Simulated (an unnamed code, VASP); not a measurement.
**GaP: VASP beside the unnamed code**

File INCAR:

```
SYSTEM = GaP
PREC = Accurate ; ENCUT = 500
EDIFF = 1E-6 ; ISMEAR = 0
SIGMA = 0.05 ; LREAL = .False.
LASPH = .True. ; NELM = 120
ALGO = Normal ; ISIF = 2
LWAVE = .False. ; LCHARG = .True.
GGA = PE ; LELF = .True.
LVHAR = .True. ; NBANDS = 16
GGA_COMPAT = .False.
```

File KPOINTS:

```
regular mesh
0
Gamma
  8 8 8
  0 0 0
```

The input POSCAR:

```
GaP
1.0
    0.0000000000      2.7112487588      2.7112487588
    2.7525368110     -0.0412880522      2.7525368110
    2.7525368110      2.7525368110     -0.0412880522
Ga P
1 1
Direct
    0.0000000000      0.0000000000      0.0000000000
    0.7500000000      0.7500000000      0.7500000000
```

Input for the unnamed code:

```yaml
crystal:
  lattice:
    - [0.0, 2.7112487588, 2.7112487588]
    - [2.752536811, -0.0412880522, 2.752536811]
    - [2.752536811, 2.752536811, -0.0412880522]
  atoms:
    - { symbol: Ga, position: [0.0, 0.0, 0.0] }
    - { symbol: P, position: [0.75, 0.75, 0.75] }
basis:
  ecutwfc: 420
kpoints:
  mp_grid: { grid: [8, 8, 8] }
hamiltonian:
  xc: pbe
scf:
  occupations: { method: gaussian, width: 0.05 }
output:
  forces: true
  stress: true
  eigenvalues: true
```

Change from the starting cell: strain -0.0300 x Voigt [0, 0, 0, 1, 0, 0], atoms carried along.

Alike in both runs: task single point; functional PBE; k mesh 8 × 8 × 8; occupations gaussian, width 0.05 eV; no spin polarisation.

|  | VASP | unnamed code |
| --- | --- | --- |
| version | VASP 6.6.1 | unnamed code |
| potentials or method | VASP PAW PBE potentials, release 64 (Ga_d, P), cutoff 500 eV | scalar-relativistic, plane waves, PAW |
| valence electrons in the cell | 18 | 18 |

The unnamed code gave:

* gap on the k mesh at the Fermi level (eV): 1.42
* least direct gap on the mesh (eV): 1.51
* pressure (GPa): 0.1
* traceless stress, the component that is largest in VASP (GPa): 2.49
* rms of the force components (eV/Å): 0.117

Problem. Estimate VASP's values.

Solution. gap on the k mesh at the Fermi level (eV): 1.41; least direct gap on the mesh (eV): 1.51; pressure (GPa): 0.1; traceless stress, the component that is largest in VASP (GPa): 2.48; rms of the force components (eV/Å): 0.115.

Atom by atom the forces differ by 0.002 eV/Å (rms over components). With one functional, cell and mesh, what is left measures potentials, basis and numerics.

Cost of the runs:

|  | VASP | unnamed code |
| --- | --- | --- |
| wall time | not given | 7.6 s |
| run on | 1 core | 1 thread |
| processor | Intel Xeon 8259CL | Intel Xeon Platinum 8259CL (Skylake/Cascade Lake) |
| launch command | `mpirun -np 1 vasp_std > vasp.out` | `dft run input.yaml --threads 1 --pin off --max-ram 2560MiB --backend cpu --events-out ev --progress --plain --runs-dir out` |

Each time is that of a single run on a shared host, so it is rough. A time includes anything else that the run computed. The unnamed code was a development build.
